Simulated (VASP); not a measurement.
Crystal: KBr.

```xyz
2
Lattice="4.9199 0.0000 0.0000 -2.4600 4.2608 0.0000 0.0000 0.0000 3.4415" Properties=species:S:1:pos:R:3 pbc="T T T"
K     2.4600    1.4203    1.7207
Br    0.0000    0.0000    0.0000
```

The cell was generated, and may not be a known phase.

```yaml
Program: VASP 6.6.1
Task: relaxation of cell and atoms
Functional: PBE
Potentials_or_basis: VASP PAW PBE potentials, release 64 (K_sv, Br)
Cutoff: 500 eV
k_mesh: 3 × 3 × 4
Occupations: gaussian, width 0.15 eV
Spin: no spin polarisation
```

At the start: pressure 1.8 GPa; volume 36.07 Å³/atom.

**Question.** How do energy, volume and symmetry change on relaxing?

**Answer.** Over 7 steps the energy falls by 172.4 meV/atom and the volume is 38.23 Å³/atom (+6.0 %); space group P-6m2 (No. 187, to 0.1 Å) before and after.

Step by step:
```tsv
step	energy change (eV)	largest force (eV/Å)	pressure (GPa)	volume (Å³)
1	0.0000	0.0000	1.83	72.14
2	-0.2237	0.0000	0.41	76.29
3	-0.3135	0.0000	-0.44	80.07
4	-0.3248	0.0000	-0.72	81.67
5	-0.3252	0.0000	-0.77	81.96
6	-0.3388	0.0000	-0.45	79.23
7	-0.3448	0.0000	-0.06	76.46
```

Final structure:
```cif
data_structure
_symmetry_space_group_name_H-M 'P 1'
_symmetry_Int_Tables_number 1
_cell_length_a 4.5986
_cell_length_b 4.5986
_cell_length_c 4.1753
_cell_angle_alpha 90.000
_cell_angle_beta 90.000
_cell_angle_gamma 120.000
_cell_volume 76.46
loop_
_atom_site_label
_atom_site_type_symbol
_atom_site_fract_x
_atom_site_fract_y
_atom_site_fract_z
_atom_site_occupancy
K1 K 0.66667 0.33333 0.50000 1
Br1 Br 0.00000 0.00000 0.00000 1
```

Caveat: the k points lie up to 0.53 Å⁻¹ apart in the final cell; a cell axis changed by over 15 % at a fixed basis, so the end point is rough.

The PBE cell relaxation behind this (2 atoms in its input) needed 70 s (wall time) on one MPI rank of Intel Xeon 6975P-C (Granite Rapids). Command: `mpirun -np 1 vasp_std > vasp.out`. The host was shared, so the time is rough.
